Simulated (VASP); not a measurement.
# ZrH5 (P6/mmm) in VASP: relaxation of cell and atoms with PBE

Aim: the relaxation of cell and atoms of ZrH5 with PBE.

All numbers are computed with VASP 6.6.1; they aren't measurements. Logs are shortened: lines on timing, memory, paths and dates and some standing lists are left out, and cuts for length are marked.

### Step 1. The cell of the first run

The structure is hexagonal, space group P6/mmm (No. 191). The conventional cell has a = 4.401 Å, b = 4.401 Å, c = 3.613 Å, α = 90.00°, β = 90.00°, γ = 120.00°. Zr (site symmetry 6/mmm) has 18 H at 2.54 to 2.85 Å within 3.4 Å. Within 2.9 Å of H (site symmetry mmm) lie 8 H at 2.20 to 2.21 Å and 4 Zr at 2.85 Å. H (site symmetry -6m2) has 9 H at 2.21 to 2.54 Å and 3 Zr at 2.54 Å within 2.9 Å.

The cell was generated, and may not be a known phase.

### Step 2. Relaxation of cell and atoms, PBE

Contents of INCAR:

```
PREC = Accurate
ENCUT = 500
EDIFF = 1E-7
ISMEAR = 0
SIGMA = 0.2
LREAL = F
LASPH = T
NELM = 120
ALGO = Normal
ISIF = 3
LWAVE = F
LCHARG = F
GGA = PE
IBRION = 2
NSW = 36
EDIFFG = -0.08
GGA_COMPAT = F
NELMIN = 4
```

Contents of KPOINTS:

```
regular mesh
0
Gamma
  4 4 5
```

Contents of POSCAR:

```
ZrH5
1.0
    4.4010064200      0.0000000000      0.0000000000
   -2.2005032100      3.8113833600      0.0000000000
    0.0000000000      0.0000000000      3.6134856400
Zr H
1 5
Direct
    0.0000000000      0.0000000000      0.0000000000
    0.5000000000      0.0000000000      0.5000000000
    0.5000000000      0.5000000000      0.5000000000
    0.0000000000      0.5000000000      0.5000000000
    0.3333333300      0.6666666700      0.0000000000
    0.6666666700      0.3333333300      0.0000000000
```

Potentials or basis: VASP PAW PBE potentials, release 64 (Zr_sv, H).

The run is started by

```
> cat potpaw_PBE.64/Zr_sv/POTCAR potpaw_PBE.64/H/POTCAR > POTCAR
> mpirun -np 1 vasp_std > vasp.out
```

OUTCAR:

```text
PREC = Accurate
   ENCUT = 500
   EDIFF = 1E-7
   ISMEAR = 0
   LREAL = F
   LASPH = T
   NELM = 120
   ISIF = 3
   GGA = PE
   IBRION = 2
   NSW = 36
   EDIFFG = -0.08
   NELMIN = 4

 ion  position               nearest neighbor table
   1  0.000  0.000  0.000-
   2  0.500  0.000  0.500-
   3  0.500  0.500  0.500-
   4  0.000  0.500  0.500-
   5  0.333  0.667  0.000-
   6  0.667  0.333  0.000-

  LATTYP: Found a hexagonal cell.
 ALAT       =     4.4010064200
 C/A-ratio  =     0.8210589341

  Lattice vectors:

 A1 = (   4.4010064200,   0.0000000000,   0.0000000000)
 A2 = (  -2.2005032100,   3.8113833600,   0.0000000000)
 A3 = (   0.0000000000,   0.0000000000,   3.6134856400)

Analysis of symmetry for initial positions (statically):
=====================================================================
 Subroutine PRICEL returns:
 Original cell was already a primitive cell.

 Routine SETGRP: Setting up the symmetry group for a
 hexagonal supercell.

 Subroutine GETGRP returns: Found 24 space group operations
 (whereof 24 operations were pure point group operations)
 out of a pool of 24 trial point group operations.

The static configuration has the point symmetry D_6h.

Analysis of symmetry for dynamics (positions and initial velocities):
=====================================================================
 Subroutine PRICEL returns:
 Original cell was already a primitive cell.

 Routine SETGRP: Setting up the symmetry group for a
 hexagonal supercell.

 Subroutine GETGRP returns: Found 24 space group operations
 (whereof 24 operations were pure point group operations)
 out of a pool of 24 trial point group operations.

The dynamic configuration has the point symmetry D_6h.

 Subroutine INISYM returns: Found 24 space group operations
 (whereof 24 operations are pure point group operations),
 and found     1 'primitive' translations

----------------------------------------------------------------------------------------

                                     Primitive cell

  volume of cell :      60.6123

  direct lattice vectors                    reciprocal lattice vectors
     4.401006420  0.000000000  0.000000000     0.227220755  0.131185964  0.000000000
    -2.200503210  3.811383360  0.000000000     0.000000000  0.262371928  0.000000000
     0.000000000  0.000000000  3.613485640     0.000000000  0.000000000  0.276741103

  length of vectors
     4.401006420  4.401006418  3.613485640     0.262371928  0.262371928  0.276741103

[... 46 lines left out ...]
  0.250000 -0.000000  0.000000      6.000000
  0.500000 -0.000000  0.000000      3.000000
  0.250000  0.250000  0.000000      6.000000
  0.000000  0.000000  0.200000      2.000000
  0.250000 -0.000000  0.200000     12.000000
  0.500000 -0.000000  0.200000      6.000000
  0.250000  0.250000  0.200000     12.000000
  0.000000  0.000000  0.400000      2.000000
  0.250000 -0.000000  0.400000     12.000000
  0.500000 -0.000000  0.400000      6.000000
  0.250000  0.250000  0.400000     12.000000
   k-points           NKPTS =     12   k-points in BZ     NKDIM =     12   number of bands    NBANDS=     12
   number of dos      NEDOS =    301   number of ions     NIONS =      6
   total plane-waves  NPLWV =  28672
   dimension x,y,z NGX =    32 NGY =   32 NGZ =   28
   dimension x,y,z NGXF=    64 NGYF=   64 NGZF=   56
   ions per type =               1   5
   NGX,Y,Z   is equivalent  to a cutoff of  12.09, 12.09, 12.88 a.u.
   NGXF,Y,Z  is equivalent  to a cutoff of  24.18, 24.18, 25.76 a.u.
 SYSTEM =  unknown system
   PREC   = accura    normal or accurate (medium, high low for compatibility)
   ISTART =      0    job   : 0-new  1-cont  2-samecut
   ICHARG =      2    charge: 1-file 2-atom 10-const
   ISPIN  =      1    spin polarized calculation?
   LNONCOLLINEAR =      F non collinear calculations
   LSORBIT =      F    spin-orbit coupling
   LASPH  =      T    aspherical Exc in radial PAW
   ENCUT  =  500.0 eV  36.75 Ry    6.06 a.u.   8.02  8.02  6.59*2*pi/ulx,y,z
   NELM   =    120;   NELMIN=  4; NELMDL= -5     # of ELM steps
   EDIFF  = 0.1E-06   stopping-criterion for ELM
   LREAL  =      F    real-space projection
   EDIFFG = -.8E-01   stopping-criterion for IOM
   NSW    =     36    number of steps for IOM
   IBRION =      2    ionic relax: 0-MD 1-quasi-New 2-CG
   NFREE  =      1    steps in history (QN), initial steepest desc. (CG)
   ISIF   =      3    stress and relaxation
   ISYM   =      2    0-nonsym 1-usesym 2-fastsym
   POTIM  = 0.5000    time-step for ionic-motion
   TEBEG  =    0.0;   TEEND  =   0.0 temperature during run
   PSTRESS=    0.0 pullay stress
   NELECT =      17.0000    total number of electrons
   NUPDOWN=      -1.0000    fix difference up-down
   EMIN   =  10.00;   EMAX   =-10.00  energy-range for DOS
   EFERMI =   0.00;   METHOD = LEGACY
   ISMEAR =     0;   SIGMA  =   0.20  broadening in eV -4-tet -1-fermi 0-gaus
   EFERMI_NEDOS =   21; number of points for ismear=-14 and -15
   IALGO  =     38    algorithm
   IMIX   =      4    mixing-type and parameters
     AMIX     =   0.40;   BMIX     =  1.00
     AMIX_MAG =   1.60;   BMIX_MAG =  1.00
  volume/ion in A,a.u.               =      10.10        68.17
  Fermi-wavevector in a.u.,A,eV,Ry     =   1.071612  2.025053 15.624275  1.148352
  Thomas-Fermi vector in A             =   2.207357
   LORBIT       =      0    0 simple, 1 ext, 2 COOP (PROOUT), +10 PAW based schemes
   GGA     = PE    functional components
   LHFCALC =     F    Hartree Fock is set to
   AEXX    =    0.0000 exact exchange contribution
   IVDW    =     0    specifies the selected vdW correction
   LEPSILON=     F    determine dielectric tensor
   LRPA    =     F    only Hartree local field effects (RPA)
 conjugate gradient relaxation of ions
 non-spin polarized calculation
 Gauss-broadening in eV      SIGMA  =   0.20
  energy-cutoff  :      500.00
  volume of cell :       60.61
 maximum number of plane-waves:      1554
   NGX = 17   NGY = 17   NGZ = 13

--------------------------------------- Ionic step        1  -------------------------------------------

 number of electron      17.0000000 magnetization

 Free energy of the ion-electron system (eV)
  ---------------------------------------------------
  ext. energy  EPLUGINS =         0.00000000
  ---------------------------------------------------
  free energy    TOTEN  =       -20.49998590 eV

  energy without entropy =      -20.46687787  energy(sigma->0) =      -20.48343188

 E-fermi :   2.1036     XC(G=0):  -9.2414

 val. band max:        2.0776235887   @ k =   0.2500   0.2500   0.0000
 cond. band min:       2.3368230169   @ k =   0.0000   0.0000   0.4000
 fundamental gap:      0.2591994282
 Fermi energy:         2.1035521724
[... 564 lines left out ...]
--------------------------------------- Ionic step        6  -------------------------------------------

 number of electron      17.0000001 magnetization

 Free energy of the ion-electron system (eV)
  ---------------------------------------------------
  ext. energy  EPLUGINS =         0.00000000
  ---------------------------------------------------
  free energy    TOTEN  =       -24.00612837 eV

  energy without entropy =      -23.98358960  energy(sigma->0) =      -23.99485898

 E-fermi :   6.5898     XC(G=0): -11.4554

 val. band max:        6.4861910323   @ k =   0.0000   0.0000   0.2000
 cond. band min:       6.8300341870   @ k =   0.0000   0.0000   0.4000
 fundamental gap:      0.3438431548
 Fermi energy:         6.5897525203
[... 211 lines left out ...]
  FREE ENERGIE OF THE ION-ELECTRON SYSTEM (eV)
  ---------------------------------------------------
  free  energy   TOTEN  =       -24.0061283660 eV

  energy  without entropy=      -23.9835896014  energy(sigma->0) =      -23.99485898

 reached required accuracy - stopping structural energy minimisation
```

OSZICAR:

```text
N       E                     dE             d eps       ncg     rms          rms(c)
DAV:   1     0.933110994320E+02    0.93311E+02   -0.75206E+03   288   0.119E+03
DAV:   2    -0.181824426418E+02   -0.11149E+03   -0.10840E+03   344   0.282E+02
DAV:   3    -0.238756727537E+02   -0.56932E+01   -0.54749E+01   520   0.568E+01
[... 76 lines left out ...]
DAV:   4    -0.240047532251E+02   -0.17853E-02   -0.56167E-03   440   0.498E-01    0.151E-01
DAV:   5    -0.240058507643E+02   -0.10975E-02   -0.28932E-03   428   0.401E-01    0.159E-01
DAV:   6    -0.240061130828E+02   -0.26232E-03   -0.28352E-04   452   0.151E-01    0.393E-02
DAV:   7    -0.240061284370E+02   -0.15354E-04   -0.31687E-05   364   0.506E-02    0.587E-03
DAV:   8    -0.240061283660E+02    0.70990E-07   -0.91809E-07   376   0.906E-03
   6 F= -.24006128E+02 E0= -.23994859E+02  d E =-.350614E+01
```

It took 80 s on 1 thread of Intel Xeon (Emerald Rapids), shared host; peak memory 0.18 GiB.

What came out:

| Item | Value |
| --- | --- |
| Free energy | -24.0061 eV |
| Relaxed volume | 5.78 Å³/atom |
| Relaxed cell | a = 3.571 Å, b = 3.571 Å, c = 3.141 Å, α = 90.00°, β = 90.00°, γ = 120.00° |
| Space group after relaxing (to 0.1 Å) | P6/mmm (No. 191) |
| Energy gained by relaxing | 584.4 meV/atom |
| Ionic steps | 6 |
| Pressure after relaxing | 0.1 GPa |
| Band gap on the k mesh | zero (an odd number of electrons rules out a gap without spin polarisation) |

Stress tensor (GPa, compression positive):
```
 0.37  0.00  0.00
 0.00  0.37  0.00
 0.00  0.00 -0.41
```

The path:
```csv
step,energy change (eV),largest force (eV/Å),pressure (GPa),volume (Å³)
1,0.0000,0.0000,-26.99,60.61
2,-2.3214,0.0000,-23.78,46.86
3,-3.3857,0.0000,-10.58,37.99
4,-0.6529,0.0000,105.23,23.71
5,-3.4926,0.0000,-3.94,35.77
6,-3.5061,0.0000,0.11,34.68
```

Final structure:
```cif
data_structure
_symmetry_space_group_name_H-M 'P 1'
_symmetry_Int_Tables_number 1
_cell_length_a 3.5708
_cell_length_b 3.5708
_cell_length_c 3.1410
_cell_angle_alpha 90.000
_cell_angle_beta 90.000
_cell_angle_gamma 120.000
_cell_volume 34.68
loop_
_atom_site_label
_atom_site_type_symbol
_atom_site_fract_x
_atom_site_fract_y
_atom_site_fract_z
_atom_site_occupancy
Zr1 Zr 0.00000 0.00000 0.00000 1
H1 H 0.50000 0.00000 0.50000 1
H2 H 0.50000 0.50000 0.50000 1
H3 H 0.00000 0.50000 0.50000 1
H4 H 0.33333 0.66667 0.00000 1
H5 H 0.66667 0.33333 0.00000 1
```

Levels at points of the mesh, in eV from the Fermi level:
```csv
k point,band 5,band 6,band 7,band 8,band 9,band 10,band 11,band 12
"(0.00, 0.00, 0.00)",-11.07,-3.36,-1.64,-1.64,-0.38,4.15,4.15,6.04
"(0.50, 0.00, 0.00)",-7.53,-7.50,-1.96,0.61,1.93,2.04,3.54,3.63
```

Caveat: the k points lie up to 0.51 Å⁻¹ apart in the final cell, too coarse for converged energies and pressures of a metal; the volume moved by over 15 % at a fixed basis, so the end points are rough; an odd number of electrons without spin polarisation forces a metal; a magnetic or distorted state may lie lower.

The gap in the log of VASP goes by the Fermi energy; the results here count the filled bands.